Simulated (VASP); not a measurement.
# Sr: single point with LDA

The system is Sr.

```
Sr
1.0
     4.13584    0.00000    0.00000
     0.00000    4.13584    0.00000
     0.00000    0.00000    4.13584
Sr
1
Direct
  0.00000 0.00000 0.00000
```

This isn't the form of Sr at room conditions, which is fcc.

* Program: VASP 6.6.1
* Task: single point
* Functional: LDA
* Potentials or basis: VASP PAW LDA potentials, release 64 (Sr_sv)
* Cutoff: 500 eV
* k mesh: 6 × 6 × 6
* Occupations: methfessel-paxton, width 0.02 eV
* Spin: no spin polarisation
* Dipole correction: no
* Further INCAR settings: ALGO = Normal; EDIFF = 1e-06; NBANDS = 11

```
Pressure               : -1.7 GPa
Band gap on the k mesh : zero (bands 5 and 6 overlap by 0.85 eV)
```

Levels at points of the mesh, in eV from the Fermi level:
| k point | band 2 | band 3 | band 4 | band 5 | band 6 | band 7 | band 8 | band 9 |
| --- | --- | --- | --- | --- | --- | --- | --- | --- |
| (0.00, 0.00, 0.00) | -18.94 | -18.94 | -18.94 | -3.11 | 0.71 | 0.71 | 4.07 | 4.07 |
| (0.50, 0.00, 0.00) | -19.08 | -18.93 | -18.93 | -1.31 | -0.18 | 1.14 | 2.67 | 2.67 |
| (0.50, 0.50, 0.00) | -19.07 | -19.07 | -18.92 | -0.12 | 0.39 | 1.78 | 1.78 | 2.99 |
| (0.50, 0.50, 0.50) | -19.05 | -19.05 | -19.05 | 0.67 | 0.67 | 0.67 | 3.92 | 3.92 |

It took 11 s on 1 thread of Intel(R) Xeon(R) 6975P-C (Granite Rapids), on a shared host, peak memory 0.15 GiB.
